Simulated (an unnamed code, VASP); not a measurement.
Two plane-wave programs on Ni3F2

```
CELL_PARAMETERS angstrom
3.31947 0.00000 0.00000
-1.65973 2.87474 0.00000
0.00000 0.00000 5.16456
ATOMIC_POSITIONS crystal
Ni 0.00000 0.00000 0.00000
Ni 0.33333 0.66667 0.64500
Ni 0.66667 0.33333 0.35500
F 0.33333 0.66667 0.24500
F 0.66667 0.33333 0.75500
```

Alike in both runs: task single point; functional PBE; k mesh 6 × 6 × 4; occupations gaussian, width 0.1 eV; collinear spin.

```csv
,VASP,unnamed code
version,VASP 6.6.1,unnamed code
potentials or method,"VASP PAW PBE potentials, release 64 (Ni, F)","scalar-relativistic, plane waves, PAW"
plane-wave cutoff (eV),520,420
valence electrons in the cell,44,68
```

The unnamed code gave:

```
gap on the k mesh at the Fermi level (eV)                     : none
rms of the force components (eV/Å)                            : 0.717
net moment per atom (μB)                                      : 0.58
size of the moment on the site where the two differ most (μB) : 0.93
```

Problem. Which values does VASP return?

Solution. gap on the k mesh at the Fermi level (eV): none; rms of the force components (eV/Å): 0.735; net moment per atom (μB): 0.58; size of the moment on the site where the two differ most (μB): 0.93.

Site moments also hang on the region over which each program counts them. Atom by atom the forces differ by 0.019 eV/Å (rms over components). A gap of «none» marks a metal or a gap that the smearing closes. With one functional, cell and mesh, what is left measures potentials, basis and numerics. VASP's potentials hold 44 valence electrons a cell and the unnamed code's 68, so a difference there can come from the potentials and not from the codes.

The k mesh is coarse, so the values compare programs but aren't converged.

How long it took:

- unnamed code: 3.8 s of wall time on 1 thread of an AMD EPYC 9R45 (Zen 5), started by `dft run input.yaml --threads 1 --pin off --max-ram 2560MiB --backend cpu --events-out ev --progress --plain --runs-dir out`.

Each time is that of a single run on a shared host, so it is rough. A run may also have computed things that aren't shown. The unnamed code was a development build. These times show the scale of the cost.
